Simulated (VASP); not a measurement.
A run of VASP 6.6.1 is set up as follows.

Contents of INCAR:

```
SYSTEM = GdO
PREC = Accurate ; ENCUT = 520
EDIFF = 1E-6 ; ISMEAR = 0
SIGMA = 0.05 ; LREAL = .FALSE.
LASPH = .TRUE. ; NELM = 150
ALGO = Normal ; ISIF = 2
LWAVE = .FALSE. ; LCHARG = .FALSE.
ISPIN = 2 ; MAGMOM = 7.72 0
LORBIT = 11 ; LMAXMIX = 6
LDAU = .TRUE. ; LDAUTYPE = 2
LDAUL = 3 -1 ; LDAUU = 6 0
LDAUJ = 0 0 ; LDAUPRINT = 1
GGA = PE ; NBANDS = 23
```

The input KPOINTS:

```
Automatic mesh
0
G
  10 10 10
  0 0 0
```

POSCAR

```
GdO
1.0
    0.0000000000      2.6984308834      2.6984308834
    2.6984308834      0.0000000000      2.6984308834
    2.6984308834      2.6984308834      0.0000000000
Gd O
1 1
Direct
    0.0092646434     -0.0092646434      0.0092646434
    0.2500000000      0.2500000000      0.2500000000
```

Potentials or basis: VASP PAW PBE potentials, release 64 (Gd, O).

Command:

```console
$ cat potpaw_PBE.64/Gd/POTCAR potpaw_PBE.64/O/POTCAR > POTCAR
$ mpirun -np 1 vasp_std > vasp.out
```

(1) Estimate the pressure.

(2) Estimate the site moments.

(3) Estimate the net moment.

(4) Predict the largest force.

## Answers

(1) 0.2 GPa.

(2) Gd +7.06; O +0.00 μB.

(3) 7.90 μB per cell.

(4) 0.099 eV/Å.

Caveat: the cell differs from its parent crystal (atom 1 (Gd) moved 0.05 Å along y); a cell with one magnetic atom can't hold antiferromagnetic order, which such compounds often take.

Timing: a run of the PBE+U single point behind this (2 atoms in its input) took 5.6 min on one MPI rank of AMD EPYC 7R13 (Zen 3). The host was shared with other jobs, which can slow a run.
